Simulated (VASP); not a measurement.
A run of VASP 6.6.1 is set up as follows.

File INCAR:

```
PREC     = Accurate       # precision mode
ENCUT    = 520            # plane-wave cutoff, eV
EDIFF    = 1E-7           # SCF threshold, eV
ISMEAR   = 0              # smearing method
SIGMA    = 0.15           # smearing width, eV
LREAL    = False          # projectors in reciprocal space
LASPH    = True           # aspherical terms in the spheres
NELM     = 100            # most SCF steps
ALGO     = Normal         # electronic algorithm
ISIF     = 2              # what is computed and relaxed
LWAVE    = False          # write WAVECAR
LCHARG   = False          # write CHGCAR
GGA      = PE             # functional
NBANDS   = 16             # bands
```

File KPOINTS:

```
regular mesh
0
Gamma
  16 16 16
```

File POSCAR:

```
GaSb
1.0
   -2.6368500000      2.6368500000      1.3914000000
    2.6368500000     -2.6368500000      1.3914000000
    2.6368500000      2.6368500000     -1.3914000000
Ga Sb
1 1
Direct
    0.2500000000      0.7500000000      0.5000000000
    0.0000000000      0.0000000000      0.0000000000
```

Potentials or basis: VASP PAW PBE potentials, release 64 (Ga_d, Sb).

The run is started by

```console
$ cat potpaw_PBE.64/Ga_d/POTCAR potpaw_PBE.64/Sb/POTCAR > POTCAR
$ mpirun -np 1 vasp_std > vasp.out
```

**Question.** What does it give for the band gap on the k mesh?

**Answer.** Zero (bands 9 and 10 overlap by 5.33 eV).

**Question.** Estimate the pressure.

**Answer.** 20.2 GPa.

Stress tensor (GPa, compression positive):
```
16.85  0.00  0.00
 0.00 16.85  0.00
 0.00  0.00 27.03
```

Caveat: the stress differs along the axes, from 17 to 27 GPa; spin-orbit coupling is left out, which moves the levels of the heavy elements.

Run time: the PBE single point behind this (2 atoms in its input) took 2.1 min of wall time on one MPI rank of AMD EPYC 9R45 (Zen 5). The host was shared, so the time is rough.
